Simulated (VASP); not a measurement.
Write the native input for VASP 6.6.1 that does the following.

| Item | Value |
| --- | --- |
| Task | single point |
| Functional | PBE |
| Potentials or basis | VASP PAW PBE potentials, release 64 (Cd, Bi_d, O) |
| Cutoff | 520 eV |
| k mesh | 12 × 12 × 6 |
| Occupations | gaussian, width 0.1 eV |
| Spin | no spin polarisation |
| Dipole correction | no |
| Further INCAR settings | ALGO = Normal; EDIFF = 1e-07; NBANDS = 34 |

The structure of Cd2BiO2 lies in POSCAR:

```
Cd2BiO2
1.0
    4.5397284379      0.0000000000      0.0000000000
   -2.2698642190      3.9315201535      0.0000000000
    0.0000000000      0.0000000000      6.0964471163
Cd Bi O
2 1 2
Direct
    0.6666666667      0.3333333333      0.5000000000
    0.3333333333      0.6666666667      0.0000000000
    0.6666666667      0.3333333333      0.0000000000
    0.0000000000      0.0000000000      0.7525622468
    0.0000000000      0.0000000000      0.2474377532
```

The cell was generated, and may not be a known phase.

The input as run:

INCAR

```
SYSTEM = Cd2BiO2
PREC     = Accurate       ! precision mode
ENCUT    = 520            ! plane-wave cutoff, eV
EDIFF    = 1E-7           ! SCF threshold, eV
ISMEAR   = 0              ! smearing method
SIGMA    = 0.1            ! smearing width, eV
LREAL    = .FALSE.        ! projectors in reciprocal space
LASPH    = .TRUE.         ! aspherical terms in the spheres
NELM     = 80             ! most SCF steps
ALGO     = Normal         ! electronic algorithm
ISIF     = 2              ! what is computed and relaxed
LWAVE    = .FALSE.        ! write WAVECAR
LCHARG   = .FALSE.        ! write CHGCAR
GGA      = PE             ! functional
NBANDS   = 34             ! bands
```

KPOINTS

```
regular mesh
0
G
  12 12 6
  0 0 0
```

Potentials or basis: VASP PAW PBE potentials, release 64 (Cd, Bi_d, O).

Run with:

```sh
$ cat potpaw_PBE.64/Cd/POTCAR potpaw_PBE.64/Bi_d/POTCAR potpaw_PBE.64/O/POTCAR > POTCAR
$ mpirun -np 1 vasp_std > vasp.out
```

It gave:

- Pressure: 0.2 GPa
- Largest force: 0.011 eV/Å
- Band gap on the k mesh: zero (an odd number of electrons rules out a gap without spin polarisation)

Caveat: spin-orbit coupling is left out, which moves the levels of the heavy elements.

It took 2.3 min on 1 thread of AMD EPYC 9R45 96-Core Processor (Zen 5), on a shared host, peak memory 0.38 GiB.
